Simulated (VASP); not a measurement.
**BiAs: single point with PBE**

Crystal: BiAs.

```
Bi As
1.0
     5.05815    0.00000    0.00000
    -2.52907    4.38048    0.00000
     0.00000    0.00000   12.53924
Bi As
4 4
Direct
  0.66667 0.33333 0.20626
  0.00000 0.00000 0.45463
  0.33333 0.66667 0.70626
  0.00000 0.00000 0.95463
  0.66667 0.33333 0.98107
  0.00000 0.00000 0.23117
  0.33333 0.66667 0.48107
  0.00000 0.00000 0.73117
```

```
Program                : VASP 6.6.1
Task                   : single point
Functional             : PBE
Potentials or basis    : VASP PAW PBE potentials, release 64 (Bi_d, As)
Cutoff                 : 520 eV
k mesh                 : 12 × 12 × 4
Occupations            : gaussian, width 0.01 eV
Spin                   : no spin polarisation
Dipole correction      : no
Further INCAR settings : ALGO = Normal; EDIFF = 1e-06; NBANDS = 50
```

```yaml
Pressure: 0.0 GPa
Largest_force: 0.010 eV/Å
Band_gap_on_the_k_mesh: 0.22 eV (least direct gap 0.33 eV)
```

Forces on the atoms (eV/Å):
```
Bi   0.000  0.000  0.010
Bi   0.000  0.000  0.010
Bi   0.000  0.000  0.010
Bi   0.000  0.000  0.010
As   0.000  0.000 -0.010
As   0.000  0.000 -0.009
As   0.000  0.000 -0.010
As   0.000  0.000 -0.009
```

Levels at points of the mesh, in eV from the valence-band top:
```csv
k point,band 37,band 38,band 39,band 40,band 41,band 42,band 43,band 44
"(0.00, 0.00, 0.00)",-1.95,-1.94,-1.94,-1.44,0.49,0.49,0.72,0.72
"(0.50, 0.00, 0.00)",-1.90,-1.83,-1.70,-1.02,0.25,1.46,1.97,2.40
"(0.00, 0.00, 0.50)",-2.23,-2.23,-1.21,-1.21,0.66,0.66,0.66,0.66
"(0.50, 0.00, 0.50)",-2.12,-2.12,-1.01,-1.01,1.44,1.44,2.02,2.02
```

Wall time 17 min on 1 thread of Intel(R) Xeon(R) Processor (Emerald Rapids), on a shared host, peak memory 0.8 GiB.

Caveat: spin-orbit coupling is left out, which moves the levels of the heavy elements. A k mesh can miss the band edges.
